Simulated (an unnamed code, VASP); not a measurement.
One calculation of Ta3AsAu2O13, two programs

```
Ta As Au O
1.0
     5.79918    0.00000    0.00000
     1.31168    6.33901    0.00000
     0.27169    1.32706    8.47647
Ta As Au O
3 1 2 13
Direct
  0.21713 0.30521 0.58431
  0.03325 0.11123 0.99855
  0.58248 0.62145 0.50482
  0.58707 0.89691 0.83049
  0.58004 0.09228 0.18613
  0.04485 0.82077 0.44682
  0.66201 0.69726 0.71088
  0.51632 0.13418 0.69625
  0.85098 0.88773 0.91932
  0.34466 0.87003 0.94651
  0.73015 0.29240 0.03095
  0.24622 0.21809 0.11075
  0.12900 0.09398 0.49104
  0.48032 0.38887 0.43499
  0.05966 0.26685 0.78594
  0.93330 0.53240 0.45645
  0.49975 0.85161 0.34971
  0.25256 0.62988 0.62473
  0.91878 0.95175 0.22636
```

Alike in both runs: task single point; functional PBE; k mesh 5 × 5 × 4; occupations fermi-dirac, width 0.05 eV; no spin polarisation.

|  | VASP | unnamed code |
| --- | --- | --- |
| version | VASP 6.6.1 | unnamed code |
| potentials or method | VASP PAW PBE potentials, release 64 (Ta_pv, As, Au, O) | unnamed-code PAW |
| plane-wave cutoff (eV) | 520 | 420 |
| valence electrons in the cell | 138 | 170 |

|  | VASP | unnamed code | unnamed code less VASP |
| --- | --- | --- | --- |
| gap on the k mesh at the Fermi level (eV) | 1.14 | 1.17 | +0.027 |
| least direct gap on the mesh (eV) | 1.20 | 1.23 | +0.031 |
| pressure (GPa) | -5.0 | -5.7 | -0.72 |
| traceless stress, the component that is largest in VASP (GPa) | -0.45 | -0.55 | -0.103 |
| rms of the force components (eV/Å) | 0.214 | 0.274 | +0.0597 |

Atom by atom the forces differ by 0.088 eV/Å (rms over components). The functional is the same, so the differences come from potentials, cutoffs and numerics. VASP's potentials hold 138 valence electrons a cell and the unnamed code's 170, so a difference there can come from the potentials and not from the codes.

Spin-orbit coupling is off throughout. Noted on the unnamed code's run: odd divisions of the mesh miss points on the zone boundary, where band edges often lie, so the gap on the mesh can be too wide.

Time and hardware:

- unnamed code: 43 s of wall time on 8 threads of an Arm Neoverse V2, started by `dft run input.yaml --threads 8 --pin off --max-ram 20480MiB --backend cpu --events-out ev --progress --plain --runs-dir out`.

Each time is that of a single run on a shared host, so it is rough. A time includes anything else that the run computed. The unnamed code was a development build. These times show the scale of the cost.
